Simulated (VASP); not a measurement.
A run of VASP 6.6.1:

File INCAR:

```
PREC = Accurate
ENCUT = 600
EDIFF = 1E-6
ISMEAR = -1
SIGMA = 0.05
LREAL = False
LASPH = True
NELM = 60
ALGO = Normal
ISIF = 3
LWAVE = False
LCHARG = False
GGA = PS
IVDW = 12
IBRION = 2
NSW = 60
EDIFFG = -0.01
```

Contents of KPOINTS:

```
regular mesh
0
Gamma
  6 6 8
```

The input POSCAR:

```
SnO2
1.0
    4.7380000000      0.0000000000      0.0000000000
    0.0000000000      4.7380000000      0.0000000000
    0.0000000000      0.0000000000      3.1865000000
Sn O
2 4
Direct
    0.5000000000      0.5000000000      0.5000000000
    0.0000000000      0.0000000000      0.0000000000
    0.8071000000      0.1929000000      0.5000000000
    0.6929000000      0.6929000000      0.0000000000
    0.1929000000      0.8071000000      0.5000000000
    0.3071000000      0.3071000000      0.0000000000
```

Potentials or basis: VASP PAW PBE potentials, release 64 (Sn_d, O).

The run is started by

```console
$ cat potpaw_PBE.64/Sn_d/POTCAR potpaw_PBE.64/O/POTCAR > POTCAR
$ mpirun -np 1 vasp_std > vasp.out
```

Hardware: 1 thread of Intel(R) Xeon(R) 6975P-C (Granite Rapids), with other jobs on the host.

How long does it take, and how much memory?

It took 3 min on 1 thread of Intel(R) Xeon(R) 6975P-C (Granite Rapids), with other jobs on the host, peak memory 0.28 GiB. Counts: scf iterations 40, k points 50, ion steps 5.
